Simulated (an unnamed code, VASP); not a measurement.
Two plane-wave programs on KCl

```
K Cl
1.0
     0.00000    3.03906    3.03906
     3.03906    0.00000    3.03906
     3.03906    3.03906    0.00000
K Cl
1 1
Direct
  0.00000 0.00000 0.00000
  0.50000 0.50000 0.50000
```

Alike in both runs: task relaxation of cell and atoms; functional LDA; k mesh 6 × 6 × 6; occupations gaussian, width 0.02 eV; no spin polarisation.

|  | VASP | unnamed code |
| --- | --- | --- |
| version | VASP 6.6.1 | unnamed code |
| potentials or method | VASP PAW LDA potentials, release 64 (K_sv, Cl) | scalar-relativistic, plane waves, PAW |
| plane-wave cutoff (eV) | 500 | 420 |
| valence electrons in the cell | 16 | 16 |

|  | VASP | unnamed code | unnamed code less VASP |
| --- | --- | --- | --- |
| gap on the k mesh at the Fermi level, each at its own relaxed structure (eV) | 5.10 | 5.11 | +0.005 |
| relaxed volume (Å³/atom) | 28.12 | 28.07 | -0.057 |
| relaxed length of the cell vector where the two differ most in proportion (Å) | 4.301 | 4.298 | -0.0029 |

The unnamed code warns that its potentials were made for another functional, while VASP's fit it. LDA's correlation is that of Perdew and Zunger in VASP and of Perdew and Wang (1992) in the unnamed code.

Cost of the runs:

- unnamed code: 1.3 s of wall time on 2 threads of an Intel Xeon Platinum 8488C (Sapphire Rapids), started by `dft run input.yaml --threads 2 --pin off --max-ram 5120MiB --backend cpu --events-out ev --progress --plain --runs-dir out`.

Each time is that of a single run on a host shared with other jobs, which can slow it. The unnamed code's time covers its whole relaxation, of 2 steps. The unnamed code was a development build.
